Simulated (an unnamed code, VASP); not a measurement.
# Two plane-wave programs on Hf3H8

INCAR

```
SYSTEM = Hf3H8
  PREC = Accurate
  ENCUT = 600
  EDIFF = 1E-7
  ISMEAR = 0
  SIGMA = 0.1
  LREAL = .FALSE.
  LASPH = .TRUE.
  NELM = 100
  ALGO = Fast
  ISIF = 3
  LWAVE = .FALSE.
  LCHARG = .FALSE.
  GGA = PE
  IBRION = 2
  NSW = 100
  EDIFFG = -0.01
```

Contents of KPOINTS:

```
Automatic mesh
0
G
  12 12 6
  0 0 0
```

Contents of POSCAR:

```
Hf3H8
1.0
    3.8481424983      0.0000000000      0.0000000000
   -1.9240712492      3.3325891609      0.0000000000
    0.0000000000      0.0000000000      8.5952919182
Hf H
3 8
Direct
    0.0000000000      0.0000000000      0.8462220208
    0.0000000000      0.0000000000      0.1537779792
    0.0000000000      0.0000000000      0.5000000000
    0.5000000000      0.0000000000      0.5000000000
    0.0000000000      0.5000000000      0.5000000000
    0.5000000000      0.5000000000      0.5000000000
    0.5000000000      0.0000000000      0.0000000000
    0.0000000000      0.5000000000      0.0000000000
    0.5000000000      0.5000000000      0.0000000000
    0.3333333333      0.6666666667      0.5000000000
    0.6666666667      0.3333333333      0.5000000000
```

Input for the unnamed code:

```yaml
crystal:
  lattice:
    - [3.8481424983, 0.0, 0.0]
    - [-1.9240712492, 3.3325891609, 0.0]
    - [0.0, 0.0, 8.5952919182]
  atoms:
    - { symbol: Hf, position: [0.0, 0.0, 0.8462220208] }
    - { symbol: Hf, position: [0.0, 0.0, 0.1537779792] }
    - { symbol: Hf, position: [0.0, 0.0, 0.5] }
    - { symbol: H, position: [0.5, 0.0, 0.5] }
    - { symbol: H, position: [0.0, 0.5, 0.5] }
    - { symbol: H, position: [0.5, 0.5, 0.5] }
    - { symbol: H, position: [0.5, 0.0, 0.0] }
    - { symbol: H, position: [0.0, 0.5, 0.0] }
    - { symbol: H, position: [0.5, 0.5, 0.0] }
    - { symbol: H, position: [0.3333333333, 0.6666666667, 0.5] }
    - { symbol: H, position: [0.6666666667, 0.3333333333, 0.5] }
basis:
  ecutwfc: 420
kpoints:
  mp_grid: { grid: [12, 12, 6] }
hamiltonian:
  xc: pbe
scf:
  occupations: { method: gaussian, width: 0.1 }
output:
  forces: true
  stress: true
  eigenvalues: true
  write_density: true
  write_potential: true
  elf: true
  volumetric_format: npy
relax:
  adjacent_minimum: "off"
  f_tol: 0.01
  max_steps: 80
  cell: { stress_tol: 0.05 }
```

Alike in both runs: task relaxation of cell and atoms; functional PBE; k mesh 12 × 12 × 6; occupations gaussian, width 0.1 eV; no spin polarisation.

|  | VASP | unnamed code |
| --- | --- | --- |
| version | VASP 6.6.1 | unnamed code |
| potentials or method | VASP PAW PBE potentials, release 64 (Hf_pv, H) | scalar-relativistic, plane waves, PAW |
| plane-wave cutoff (eV) | 600 | 420 |
| valence electrons in the cell | 38 | 86 |

|  | VASP | unnamed code | unnamed code less VASP |
| --- | --- | --- | --- |
| gap on the k mesh at the Fermi level, each at its own relaxed structure (eV) | none | none | - |
| relaxed volume (Å³/atom) | 9.94 | 10.02 | +0.076 |
| relaxed length of the cell vector where the two differ most in proportion (Å) | 8.385 | 8.419 | +0.0345 |

A gap of «none» marks a metal or a gap that the smearing closes. VASP's potentials hold 38 valence electrons a cell and the unnamed code's 86, so a difference there can come from the potentials and not from the codes.

Neither program's run includes spin-orbit coupling.

Cost of the runs:

|  | unnamed code | VASP |
| --- | --- | --- |
| wall time | 164 s | not given |
| run on | 1 thread | 1 core |
| processor | AMD EPYC 7R43 (Zen 3) | virtual AMD Turin |
| launch command | `dft run input.yaml --threads 1 --pin off --max-ram 2560MiB --backend cpu --events-out ev --progress --plain --runs-dir out` | `mpirun -np 1 vasp_std > vasp.out` |

Each time is that of a single run on a shared host, so it is rough. The unnamed code's time covers its whole relaxation, of 6 steps. The unnamed code was a development build. These times show the scale of the cost.
